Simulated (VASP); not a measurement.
# Hg2Te2O in VASP: single point with r2SCAN

Aim: the single point of Hg2Te2O with r2SCAN.

Everything below comes from runs of VASP 6.6.1. Logs are shortened: lines on timing, memory, paths and dates and some standing lists are left out, and cuts for length are marked.

## (1) The cell of the first run

The cell holds a slab with vacuum, 5 atoms: a = 4.581 Å, b = 4.581 Å, c = 19.858 Å, α = 90.00°, β = 90.00°, γ = 96.66°.

## (2) Single point, r2SCAN

File POSCAR:

```
Hg2Te2O
1.0
    4.5807370000      0.0000000000      0.0000000000
   -0.5308662535      4.5498716997      0.0000000000
    0.0000000000      0.0000000000     19.8581433571
Hg Te O
2 2 1
Direct
    0.3442172982      0.6557827300      0.4523112396
    0.1365070291      0.8634930366      0.5921068826
    0.0000000000      0.0000000000      0.3474645074
    0.7922897309      0.2077103066      0.4872601504
    0.6625896023      0.8395553180      0.5290618736
```

File INCAR.step1:

```
SYSTEM = Hg2Te2O
ALGO     = Normal         ! electronic algorithm
DIPOL    = 0.5 0.5 0.482
EDIFF    = 1E-5           ! SCF threshold, eV
ENCUT    = 580            ! plane-wave cutoff, eV
GGA      = PE             ! functional
GGA_COMPAT= .FALSE.      
IDIPOL   = 3            
ISMEAR   = 1              ! smearing method
LASPH    = .TRUE.         ! aspherical terms in the spheres
LCHARG   = .FALSE.        ! write CHGCAR
LDIPOL   = .TRUE.       
LREAL    = .FALSE.        ! projectors in reciprocal space
LWAVE    = .TRUE.         ! write WAVECAR
NBANDS   = 29             ! bands
NELM     = 120            ! most SCF steps
NELMDL   = -8           
PREC     = Accurate       ! precision mode
SIGMA    = 0.1            ! smearing width, eV
```

File INCAR.step2:

```
SYSTEM = Hg2Te2O
ALGO     = Normal         ! electronic algorithm
DIPOL    = 0.5 0.5 0.482
EDIFF    = 1E-6           ! SCF threshold, eV
ENCUT    = 580            ! plane-wave cutoff, eV
GGA_COMPAT= .FALSE.      
IDIPOL   = 3            
ISIF     = 2              ! what is computed and relaxed
ISMEAR   = 1              ! smearing method
ISTART   = 1            
LASPH    = .TRUE.         ! aspherical terms in the spheres
LCHARG   = .FALSE.        ! write CHGCAR
LDIPOL   = .TRUE.       
LMIXTAU  = .TRUE.       
LREAL    = .FALSE.        ! projectors in reciprocal space
LWAVE    = .FALSE.        ! write WAVECAR
METAGGA  = R2SCAN         ! meta-GGA
NBANDS   = 29             ! bands
NELM     = 120            ! most SCF steps
PREC     = Accurate       ! precision mode
SIGMA    = 0.1            ! smearing width, eV
```

File KPOINTS:

```
k-points
0
G
  3 3 1
  0 0 0
```

Potentials or basis: VASP PAW PBE potentials, release 64 (Hg, Te, O).

Launch:

```
$ cat potpaw_PBE.64/Hg/POTCAR potpaw_PBE.64/Te/POTCAR potpaw_PBE.64/O/POTCAR > POTCAR
$ cp INCAR.step1 INCAR
$ mpirun -np 1 vasp_std > vasp.out
$ cp INCAR.step2 INCAR
$ mpirun -np 1 vasp_std > vasp.out
```

OUTCAR:

```text
SYSTEM = Hg2Te2O
   EDIFF = 1E-6
   ENCUT = 580
   ISIF = 2
   ISMEAR = 1
   ISTART = 1
   LASPH = .TRUE.
   LREAL = .FALSE.
   METAGGA = R2SCAN
   NELM = 120
   PREC = Accurate

 ion  position               nearest neighbor table
   1  0.344  0.656  0.452-   5 2.21   2 3.12   4 3.14   4 3.14   3 3.14   4 3.14
   2  0.137  0.863  0.592-   5 2.50   5 2.73   1 3.12   4 3.14
   3  0.000  0.000  0.347-   4 3.12   1 3.14
   4  0.792  0.208  0.487-   5 1.91   3 3.12   1 3.14   1 3.14   2 3.14   1 3.14
   5  0.663  0.840  0.529-   4 1.91   1 2.21   2 2.50   2 2.73

  LATTYP: Found a base centered orthorhombic cell.
 ALAT       =     6.0912055906
 B/A-ratio  =     1.1234609657
 C/A-ratio  =     3.2601334927

  Lattice vectors:

 A1 = (   4.5807370000,   0.0000000000,   0.0000000000)
 A2 = (  -0.5308662535,   4.5498716997,   0.0000000000)
 A3 = (   0.0000000000,   0.0000000000,  19.8581433571)

Analysis of symmetry for initial positions (statically):
=====================================================================
 Subroutine PRICEL returns:
 Original cell was already a primitive cell.

 Routine SETGRP: Setting up the symmetry group for a
 base centered orthorhombic supercell.

 Subroutine GETGRP returns: Found  1 space group operations
 (whereof  1 operations were pure point group operations)
 out of a pool of  8 trial point group operations.

The static configuration has the point symmetry C_1 .

Analysis of symmetry for dynamics (positions and initial velocities):
=====================================================================
 Subroutine PRICEL returns:
 Original cell was already a primitive cell.

 Routine SETGRP: Setting up the symmetry group for a
 base centered orthorhombic supercell.

 Subroutine GETGRP returns: Found  1 space group operations
 (whereof  1 operations were pure point group operations)
 out of a pool of  8 trial point group operations.

The dynamic configuration has the point symmetry C_1 .

 Subroutine INISYM returns: Found  1 space group operations
 (whereof  1 operations are pure point group operations),
 and found     1 'primitive' translations

[... 81 lines left out ...]
   LREAL  =      F    real-space projection
   EDIFFG = 0.1E-04   stopping-criterion for IOM
   NSW    =      0    number of steps for IOM
   IBRION =     -1    ionic relax: 0-MD 1-quasi-New 2-CG
   NFREE  =      0    steps in history (QN), initial steepest desc. (CG)
   ISIF   =      2    stress and relaxation
   ISYM   =      2    0-nonsym 1-usesym 2-fastsym
   POTIM  = 0.5000    time-step for ionic-motion
   TEBEG  =    0.0;   TEEND  =   0.0 temperature during run
   PSTRESS=    0.0 pullay stress
   NELECT =      42.0000    total number of electrons
   NUPDOWN=      -1.0000    fix difference up-down
   EMIN   =  10.00;   EMAX   =-10.00  energy-range for DOS
   EFERMI =   0.00;   METHOD = LEGACY
   ISMEAR =     1;   SIGMA  =   0.10  broadening in eV -4-tet -1-fermi 0-gaus
   EFERMI_NEDOS =   21; number of points for ismear=-14 and -15
   IALGO  =     38    algorithm
   IMIX   =      4    mixing-type and parameters
     AMIX     =   0.40;   BMIX     =  1.00
     AMIX_MAG =   1.60;   BMIX_MAG =  1.00
  volume/ion in A,a.u.               =      82.78       558.60
  Fermi-wavevector in a.u.,A,eV,Ry     =   0.763602  1.442998  7.933388  0.583088
  Thomas-Fermi vector in A             =   1.863320
   LORBIT       =      0    0 simple, 1 ext, 2 COOP (PROOUT), +10 PAW based schemes
   METAGGA = R2SCAN    functional components
   LHFCALC =     F    Hartree Fock is set to
   AEXX    =    0.0000 exact exchange contribution
   IVDW    =     0    specifies the selected vdW correction
   LEPSILON=     F    determine dielectric tensor
   LRPA    =     F    only Hartree local field effects (RPA)
 non-spin polarized calculation
 Methfessel and Paxton  Order N= 1 SIGMA  =   0.10
  energy-cutoff  :      580.00
  volume of cell :      413.88
 maximum number of plane-waves:     13178
   NGX = 17   NGY = 17   NGZ = 77

 number of electron      42.0000004 magnetization

 dipolmoment           0.000000      0.000000      0.031224 electrons x Angstroem

 Free energy of the ion-electron system (eV)
  ---------------------------------------------------
  ext. energy  EPLUGINS =         0.00000000
  ---------------------------------------------------
  free energy    TOTEN  =      -154.27340895 eV

  energy without entropy =     -154.27415665  energy(sigma->0) =     -154.27365818

 E-fermi :  -2.5764     XC(G=0):  -3.7686

 val. band max:       -2.6594897971   @ k =   0.0000   0.0000   0.0000
 cond. band min:      -1.8161813957   @ k =   0.0000   0.3333   0.0000
 fundamental gap:      0.8433084014
 Fermi energy:        -2.5763744917

 k-point     1 :       0.0000    0.0000    0.0000
  band No.  band energies     occupation
      1     -23.0030      2.00000
      2     -14.2202      2.00000
      3     -12.7174      2.00000
      4      -9.9612      2.00000
      5      -9.6181      2.00000
      6      -9.4235      2.00000
[... 149 lines left out ...]
     28       3.7782      0.00000
     29       4.0621      0.00000

------------------------ aborting loop because EDIFF is reached ----------------------------------------

 vacuum level on the upper side and lower side of the slab       (xc-potential included)         0.092        -0.175

  FORCE on cell =-STRESS in cart. coord.  units (eV):
  Direction    XX          YY          ZZ          XY          YZ          ZX
  --------------------------------------------------------------------------------------
  -------------------------------------------------------------------------------------
  Total        3.1935446      0.8288034     -3.3156855      2.6772705      1.0605703      1.3682967
  in kB       12.3626172      3.2084033    -12.8354402     10.3640543      4.1056025      5.2968505
  external PRESSURE =       0.9118601 kB  Pullay stress =       0.0000000 kB

 VOLUME and BASIS-vectors are now :
 -----------------------------------------------------------------------------
  energy-cutoff  :      580.00
  volume of cell :      413.88
      direct lattice vectors                 reciprocal lattice vectors
     4.580737000  0.000000000  0.000000000     0.218305482  0.025471271  0.000000000
    -0.530866254  4.549871700  0.000000000     0.000000000  0.219786417  0.000000000
     0.000000000  0.000000000 19.858143357     0.000000000  0.000000000  0.050357175

 POSITION                                       TOTAL-FORCE (eV/Angst)
 -----------------------------------------------------------------------------------
      1.22864      2.98373      8.98206        -1.075523     -0.454938     -1.574351
      0.16690      3.92878     11.75814         0.365936     -0.116807      0.962170
      0.00000      0.00000      6.90000         0.067285     -0.344698      2.306173
      3.51900      0.94506      9.67608         0.583511      0.880884     -1.755341
      2.58946      3.81987     10.50619         0.058792      0.035560      0.061350
 -----------------------------------------------------------------------------------
    total drift:                                0.000270     -0.000104      0.000674

  FREE ENERGIE OF THE ION-ELECTRON SYSTEM (eV)
  ---------------------------------------------------
  free  energy   TOTEN  =      -154.2734089456 eV

  energy  without entropy=     -154.2741566529  energy(sigma->0) =     -154.27365818

 vacuum level on the upper side and lower side of the slab         2.779         2.506
```

Wall time 12 min (1 thread of Intel Xeon 8259CL, shared host); peak memory 0.56 GiB.

What came out:

```
Free energy            : -154.2734 eV
Largest force          : 2.333 eV/Å
Band gap on the k mesh : 0.84 eV (least direct gap 0.92 eV)
```

Forces on the atoms (eV/Å):
```
Hg  -1.076 -0.455 -1.574
Hg   0.366 -0.117  0.962
Te   0.067 -0.345  2.306
Te   0.584  0.881 -1.755
O    0.059  0.036  0.061
```

Caveat: the k points lie up to 0.46 Å⁻¹ apart; the PAW data sets were made with another functional, which shifts forces and pressure a little; spin-orbit coupling is left out, which moves the levels of the heavy elements.
